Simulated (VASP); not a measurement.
# ZrC (NiAs type) (P6_3/mmc) in VASP: notebook

ZrC (NiAs type) is run at these levels: PBEsol; tasks: single point.

Program: VASP 6.6.1. These are calculated values, not measurements. Logs are shortened: lines on timing, memory, paths and dates and some standing lists are left out, and cuts for length are marked.

**1. The cell of the first run**

Symmetry: P6_3/mmc, No. 194, hexagonal system. The conventional cell has a = 3.056 Å, b = 3.056 Å, c = 5.493 Å, α = 90.00°, β = 90.00°, γ = 120.00°. Zr (site symmetry -3m) has 6 C at 2.24 Å and 8 Zr at 2.75 to 3.06 Å within 3.1 Å. C (site symmetry -6m2) has 6 Zr at 2.24 Å and 6 C at 3.06 Å within 3.1 Å.

**2. Single point, PBEsol**

The input, INCAR:

```
SYSTEM = ZrC
PREC = Accurate ; ENCUT = 600
EDIFF = 1E-6 ; ISMEAR = -1
SIGMA = 0.05 ; LREAL = .FALSE.
LASPH = .TRUE. ; NELM = 120
ALGO = Normal ; ISIF = 2
LWAVE = .FALSE. ; LCHARG = .FALSE.
GGA = PS ; NBANDS = 24
GGA_COMPAT = .FALSE.
```

The input, KPOINTS:

```
Automatic mesh
0
G
  10 10 6
  0 0 0
```

The input, POSCAR:

```
ZrC
1.0
    3.0559769070      0.0000000000      0.0000000000
   -1.5279884535      2.6465536348      0.0000000000
    0.0000000000      0.0000000000      5.4934148975
Zr C
2 2
Direct
    0.0000000000      0.0000000000      0.0000000000
    0.0000000000      0.0000000000      0.5000000000
    0.3333333333      0.6666666667      0.2500000000
    0.6666666667      0.3333333333      0.7500000000
```

Potentials or basis: VASP PAW PBE potentials, release 64 (Zr_sv, C).

Run with:

```
$ cat potpaw_PBE.64/Zr_sv/POTCAR potpaw_PBE.64/C/POTCAR > POTCAR
$ mpirun -np 1 vasp_std > vasp.out
```

OUTCAR:

```text
SYSTEM = ZrC
   PREC = Accurate
   ENCUT = 600
   EDIFF = 1E-6
   ISMEAR = -1
   LREAL = .FALSE.
   LASPH = .TRUE.
   NELM = 120
   ISIF = 2
   GGA = PS

 ion  position               nearest neighbor table
   1  0.000  0.000  0.000-   3 2.24   4 2.24   3 2.24   4 2.24   4 2.24   3 2.24   2 2.75   2 2.75

   2  0.000  0.000  0.500-   3 2.24   4 2.24   3 2.24   4 2.24   4 2.24   3 2.24   1 2.75   1 2.75

   3  0.333  0.667  0.250-   1 2.24   2 2.24   1 2.24   2 2.24   1 2.24   2 2.24
   4  0.667  0.333  0.750-   1 2.24   2 2.24   1 2.24   2 2.24   1 2.24   2 2.24

  LATTYP: Found a hexagonal cell.
 ALAT       =     3.0559769070
 C/A-ratio  =     1.7975969926

  Lattice vectors:

 A1 = (   3.0559769070,   0.0000000000,   0.0000000000)
 A2 = (  -1.5279884535,   2.6465536348,   0.0000000000)
 A3 = (   0.0000000000,   0.0000000000,   5.4934148975)

Analysis of symmetry for initial positions (statically):
=====================================================================
 Subroutine PRICEL returns:
 Original cell was already a primitive cell.

 Routine SETGRP: Setting up the symmetry group for a
 hexagonal supercell.

 Subroutine GETGRP returns: Found 24 space group operations
 (whereof 12 operations were pure point group operations)
 out of a pool of 24 trial point group operations.

The static configuration has the point symmetry D_3d.
 The point group associated with its full space group is D_6h.

Analysis of symmetry for dynamics (positions and initial velocities):
=====================================================================
 Subroutine PRICEL returns:
 Original cell was already a primitive cell.

 Routine SETGRP: Setting up the symmetry group for a
 hexagonal supercell.

 Subroutine GETGRP returns: Found 24 space group operations
 (whereof 12 operations were pure point group operations)
 out of a pool of 24 trial point group operations.

The dynamic configuration has the point symmetry D_3d.
 The point group associated with its full space group is D_6h.

 Subroutine INISYM returns: Found 24 space group operations
 (whereof 12 operations are pure point group operations),
 and found     1 'primitive' translations

----------------------------------------------------------------------------------------

                                     Primitive cell

  volume of cell :      44.4297

  direct lattice vectors                    reciprocal lattice vectors
     3.055976907  0.000000000  0.000000000     0.327227604  0.188924945  0.000000000
    -1.527988453  2.646553635  0.000000000     0.000000000  0.377849890  0.000000000
     0.000000000  0.000000000  5.493414898     0.000000000  0.000000000  0.182036132

  length of vectors
     3.055976907  3.055976907  5.493414898     0.377849890  0.377849890  0.182036132

  position of ions in fractional coordinates (direct lattice)
     0.000000000  0.000000000  0.000000000
     0.000000000  0.000000000  0.500000000
     0.333333333  0.666666667  0.250000000
     0.666666667  0.333333333  0.750000000

  ion indices of the primitive-cell ions
   primitive index   ion index
                 1           1
                 2           2
                 3           3
                 4           4

----------------------------------------------------------------------------------------

 KPOINTS: Automatic mesh

Automatic generation of k-mesh.
 Grid dimensions read from file:
 generate k-points for:   10   10    6

 Generating k-lattice:

  Cartesian coordinates                     Fractional coordinates (reciprocal lattice)
     0.032722760  0.018892495  0.000000000     0.100000000  0.000000000  0.000000000
     0.000000000  0.037784989  0.000000000     0.000000000  0.100000000  0.000000000
     0.000000000  0.000000000  0.030339355     0.000000000  0.000000000  0.166666667

  Length of vectors
     0.037784989  0.037784989  0.030339355

  Shift w.r.t. Gamma in fractional coordinates (k-lattice)
     0.000000000  0.000000000  0.000000000

 Subroutine IBZKPT returns following result:
 ===========================================

 Found     56 irreducible k-points:

 Following reciprocal coordinates:
            Coordinates               Weight
  0.000000  0.000000  0.000000      1.000000
  0.100000 -0.000000  0.000000      6.000000
  0.200000 -0.000000  0.000000      6.000000
  0.300000  0.000000  0.000000      6.000000
  0.400000  0.000000  0.000000      6.000000
  0.500000 -0.000000  0.000000      3.000000
[... 16 lines left out ...]
  0.300000  0.100000  0.166667     24.000000
  0.400000  0.100000  0.166667     24.000000
 [... further k-points ...]
   k-points           NKPTS =     56   k-points in BZ     NKDIM =     56   number of bands    NBANDS=     24
   number of dos      NEDOS =    301   number of ions     NIONS =      4
   total plane-waves  NPLWV =  27648
   dimension x,y,z NGX =    24 NGY =   24 NGZ =   48
   dimension x,y,z NGXF=    48 NGYF=   48 NGZF=   96
   ions per type =               2   2
   NGX,Y,Z   is equivalent  to a cutoff of  13.06, 13.06, 14.53 a.u.
   NGXF,Y,Z  is equivalent  to a cutoff of  26.11, 26.11, 29.05 a.u.
 SYSTEM =  ZrC
   PREC   = accura    normal or accurate (medium, high low for compatibility)
   ISTART =      0    job   : 0-new  1-cont  2-samecut
   ICHARG =      2    charge: 1-file 2-atom 10-const
   ISPIN  =      1    spin polarized calculation?
   LNONCOLLINEAR =      F non collinear calculations
   LSORBIT =      F    spin-orbit coupling
   LASPH  =      T    aspherical Exc in radial PAW
   ENCUT  =  600.0 eV  44.10 Ry    6.64 a.u.   6.10  6.10 10.97*2*pi/ulx,y,z
   NELM   =    120;   NELMIN=  2; NELMDL= -5     # of ELM steps
   EDIFF  = 0.1E-05   stopping-criterion for ELM
   LREAL  =      F    real-space projection
   EDIFFG = 0.1E-04   stopping-criterion for IOM
   NSW    =      0    number of steps for IOM
   IBRION =     -1    ionic relax: 0-MD 1-quasi-New 2-CG
   NFREE  =      0    steps in history (QN), initial steepest desc. (CG)
   ISIF   =      2    stress and relaxation
   ISYM   =      2    0-nonsym 1-usesym 2-fastsym
   POTIM  = 0.5000    time-step for ionic-motion
   TEBEG  =    0.0;   TEEND  =   0.0 temperature during run
   PSTRESS=    0.0 pullay stress
   NELECT =      32.0000    total number of electrons
   NUPDOWN=      -1.0000    fix difference up-down
   EMIN   =  10.00;   EMAX   =-10.00  energy-range for DOS
   EFERMI =   0.00;   METHOD = LEGACY
   ISMEAR =    -1;   SIGMA  =   0.05  broadening in eV -4-tet -1-fermi 0-gaus
   EFERMI_NEDOS =   21; number of points for ismear=-14 and -15
   IALGO  =     38    algorithm
   IMIX   =      4    mixing-type and parameters
     AMIX     =   0.40;   BMIX     =  1.00
     AMIX_MAG =   1.60;   BMIX_MAG =  1.00
  volume/ion in A,a.u.               =      11.11        74.96
  Fermi-wavevector in a.u.,A,eV,Ry     =   1.467463  2.773103 29.299426  2.153447
  Thomas-Fermi vector in A             =   2.583078
   LORBIT       =      0    0 simple, 1 ext, 2 COOP (PROOUT), +10 PAW based schemes
   GGA     = PS    functional components
   LHFCALC =     F    Hartree Fock is set to
   AEXX    =    0.0000 exact exchange contribution
   IVDW    =     0    specifies the selected vdW correction
   LEPSILON=     F    determine dielectric tensor
   LRPA    =     F    only Hartree local field effects (RPA)
 non-spin polarized calculation
  energy-cutoff  :      600.00
  volume of cell :       44.43
 maximum number of plane-waves:      1510
   NGX = 13   NGY = 13   NGZ = 21

 number of electron      31.9999999 magnetization

 Free energy of the ion-electron system (eV)
  ---------------------------------------------------
  ext. energy  EPLUGINS =         0.00000000
  ---------------------------------------------------
  free energy    TOTEN  =       -37.42966057 eV

  energy without entropy =      -37.41703067  energy(sigma->0) =      -37.42334562

 E-fermi :  11.3336     XC(G=0): -13.0218

 val. band max:       11.3063980998   @ k =   0.3000   0.2000   0.0000
 cond. band min:      11.3667553000   @ k =   0.2000   0.1000   0.1667
 fundamental gap:      0.0603572002
 Fermi energy:        11.3335771067

 k-point     1 :       0.0000    0.0000    0.0000
  band No.  band energies     occupation
      1     -36.2370      2.00000
      2     -35.9424      2.00000
      3     -15.6614      2.00000
      4     -13.8202      2.00000
      5     -13.8202      2.00000
      6     -13.5700      2.00000
[... 16 lines left out ...]
     23      17.9281      0.00000
     24      18.8224      0.00000

 k-point     2 :       0.1000   -0.0000    0.0000
  band No.  band energies     occupation
      1     -36.2183      2.00000
      2     -35.9251      2.00000
      3     -15.6234      2.00000
      4     -13.9799      2.00000
      5     -13.8530      2.00000
      6     -13.7026      2.00000
[... 16 lines left out ...]
     23      18.0692      0.00000
     24      19.5536      0.00000

 k-point     3 :       0.2000   -0.0000    0.0000
  band No.  band energies     occupation
      1     -36.1689      2.00000
      2     -35.8796      2.00000
      3     -15.5222      2.00000
      4     -14.3782      2.00000
      5     -14.0381      2.00000
      6     -13.9377      2.00000
[... 16 lines left out ...]
     23      18.8196      0.00000
     24      19.8286      0.00000
[... 514 lines left out ...]
 k-point    23 :       0.3000    0.1000    0.1667
  band No.  band energies     occupation
      1     -36.0538      2.00000
      2     -35.8100      2.00000
      3     -15.1995      2.00000
      4     -14.9912      2.00000
      5     -14.6203      2.00000
      6     -14.1488      2.00000
[... 16 lines left out ...]
     23      19.0604      0.00000
     24      20.1871      0.00000

 k-point    24 :       0.4000    0.1000    0.1667
  band No.  band energies     occupation
      1     -36.0187      2.00000
      2     -35.7774      2.00000
      3     -15.2240      2.00000
      4     -15.1121      2.00000
      5     -14.8179      2.00000
      6     -14.2220      2.00000
[... 16 lines left out ...]
     23      19.3232      0.00000
     24      20.5421      0.00000

 [... further k-points ...]

------------------------ aborting loop because EDIFF is reached ----------------------------------------

  FORCE on cell =-STRESS in cart. coord.  units (eV):
  Direction    XX          YY          ZZ          XY          YZ          ZX
  --------------------------------------------------------------------------------------
  -------------------------------------------------------------------------------------
  Total       15.6235400     15.6235400     15.6640225      0.0000000      0.0000000      0.0000000
  in kB      563.4000182    563.4000182    564.8598561      0.0000000      0.0000000      0.0000000
  external PRESSURE =     563.8866308 kB  Pullay stress =       0.0000000 kB

 VOLUME and BASIS-vectors are now :
 -----------------------------------------------------------------------------
  energy-cutoff  :      600.00
  volume of cell :       44.43
      direct lattice vectors                 reciprocal lattice vectors
     3.055976907  0.000000000  0.000000000     0.327227604  0.188924945  0.000000000
    -1.527988453  2.646553635  0.000000000     0.000000000  0.377849890  0.000000000
     0.000000000  0.000000000  5.493414898     0.000000000  0.000000000  0.182036132

 POSITION                                       TOTAL-FORCE (eV/Angst)
 -----------------------------------------------------------------------------------
      0.00000      0.00000      0.00000         0.000000      0.000000      0.000000
      0.00000      0.00000      2.74671         0.000000      0.000000      0.000000
     -0.00000      1.76437      1.37335        -0.000000      0.000000      0.000000
      1.52799      0.88218      4.12006         0.000000     -0.000000     -0.000000
 -----------------------------------------------------------------------------------
    total drift:                               -0.000000      0.000000      0.000000

  FREE ENERGIE OF THE ION-ELECTRON SYSTEM (eV)
  ---------------------------------------------------
  free  energy   TOTEN  =       -37.4296605675 eV

  energy  without entropy=      -37.4170306748  energy(sigma->0) =      -37.42334562
```

Wall time 78 s (1 thread of Intel Xeon 8259CL, shared host); peak memory 0.21 GiB.

What came out:

* Free energy: -37.4297 eV
* Pressure: 56.4 GPa
* Band gap on the k mesh: zero (bands 16 and 17 overlap by 1.86 eV)

Stress tensor (GPa, compression positive):
```
56.34  0.00  0.00
 0.00 56.34  0.00
 0.00  0.00 56.49
```

Levels at points of the mesh, in eV from the Fermi level:
| k point | band 12 | band 13 | band 14 | band 15 | band 16 | band 17 | band 18 | band 19 | band 20 | band 21 |
| --- | --- | --- | --- | --- | --- | --- | --- | --- | --- | --- |
| (0.00, 0.00, 0.00) | -2.80 | -2.80 | -1.89 | 0.84 | 1.45 | 1.45 | 1.93 | 1.93 | 1.97 | 1.97 |
| (0.50, 0.00, 0.00) | -4.34 | -3.17 | -1.57 | -1.43 | -0.15 | 0.74 | 1.71 | 5.63 | 6.14 | 6.49 |
| (0.00, 0.00, 0.50) | -2.93 | -1.55 | -1.55 | -1.55 | -1.55 | 2.88 | 2.88 | 3.15 | 3.15 | 3.15 |
| (0.50, 0.00, 0.50) | -4.38 | -1.86 | -1.86 | -1.64 | -1.64 | 1.20 | 1.20 | 6.41 | 6.41 | 6.56 |

Caveat: the cell stands under pressure; the PAW data sets were made with another functional, which shifts forces and pressure a little.

**3. Single point, PBEsol**

The input, INCAR:

```
PREC = Accurate ; ENCUT = 600
EDIFF = 1E-6 ; ISMEAR = -1
SIGMA = 0.05 ; LREAL = False
LASPH = True ; NELM = 120
ALGO = Normal ; ISIF = 2
LWAVE = False ; LCHARG = False
GGA = PS ; NBANDS = 24
GGA_COMPAT = False
```

The input, KPOINTS:

```
regular mesh
0
Gamma
  10 10 6
```

POSCAR is that of step 2.

Potentials or basis: VASP PAW PBE potentials, release 64 (Zr_sv, C).

Run with:

```
$ cat potpaw_PBE.64/Zr_sv/POTCAR potpaw_PBE.64/C/POTCAR > POTCAR
$ mpirun -np 1 vasp_std > vasp.out
```

Run time: 78 s. Hardware: 1 thread of Intel Xeon 8259CL, shared host; peak memory 0.21 GiB.

The run converged. Its results:

```yaml
Free_energy: -37.4297 eV
Pressure: 56.4 GPa
Band_gap_on_the_k_mesh: zero (bands 16 and 17 overlap by 1.86 eV)
```

Stress tensor (GPa, compression positive):
```
56.34  0.00  0.00
 0.00 56.34  0.00
 0.00  0.00 56.49
```

Levels at points of the mesh, in eV from the Fermi level:
```tsv
k point	band 14	band 15	band 16	band 17	band 18	band 19
(0.00, 0.00, 0.00)	-1.89	0.84	1.45	1.45	1.93	1.93
(0.50, 0.00, 0.00)	-1.57	-1.43	-0.15	0.74	1.71	5.63
(0.00, 0.00, 0.50)	-1.55	-1.55	-1.55	2.88	2.88	3.15
(0.50, 0.00, 0.50)	-1.86	-1.64	-1.64	1.20	1.20	6.41
```

Caveat: the cell stands under pressure; the PAW data sets were made with another functional, which shifts forces and pressure a little.

**4. Single point, PBEsol**

This run uses another cell than the first one, of 10.72 Å³/atom.

The input, INCAR:

```
PREC = Accurate
ENCUT = 600
EDIFF = 1E-6
ISMEAR = -1
SIGMA = 0.05
LREAL = F
LASPH = T
NELM = 120
ALGO = Normal
ISIF = 2
LWAVE = F
LCHARG = F
GGA = PS
NBANDS = 24
GGA_COMPAT = F
```

The input, KPOINTS:

```
regular mesh
0
Gamma
  12 12 7
```

The input, POSCAR:

```
ZrC
1.0
    3.1825981490      0.0000000000      0.0000000000
   -1.5912990745      2.7562108471      0.0000000000
    0.0000000000      0.0000000000      4.8878571959
C Zr
2 2
Direct
    0.0000000000      0.0000000000      0.0000000000
    0.0000000000      0.0000000000      0.5000000000
    0.3333333333      0.6666666667      0.2500000000
    0.6666666667      0.3333333333      0.7500000000
```

Potentials or basis: VASP PAW PBE potentials, release 64 (C, Zr_sv).

Run with:

```
$ cat potpaw_PBE.64/C/POTCAR potpaw_PBE.64/Zr_sv/POTCAR > POTCAR
$ mpirun -np 1 vasp_std > vasp.out
```

Wall time 2.6 min (1 thread of Intel Xeon 8259CL, shared host); peak memory 0.23 GiB.

The run converged. Its results:

| Property | Result |
| --- | --- |
| Free energy | -39.2816 eV |
| Pressure | 56.5 GPa |
| Band gap on the k mesh | zero (bands 16 and 17 overlap by 1.50 eV) |

Levels at points of the mesh, in eV from the Fermi level:
| k point | band 12 | band 13 | band 14 | band 15 | band 16 | band 17 | band 18 | band 19 | band 20 | band 21 |
| --- | --- | --- | --- | --- | --- | --- | --- | --- | --- | --- |
| (0.00, 0.00, 0.00) | -3.57 | -3.57 | -1.54 | -1.54 | 0.98 | 1.27 | 1.27 | 1.74 | 1.74 | 2.89 |
| (0.50, 0.00, 0.00) | -4.07 | -3.56 | -2.96 | -1.85 | -0.68 | 2.10 | 4.85 | 5.35 | 5.42 | 5.89 |

Caveat: the cell stands under pressure; the PAW data sets were made with another functional, which shifts forces and pressure a little.

[end of part 1 of 2]

The gap in the log of VASP goes by the Fermi energy; the results here count the filled bands.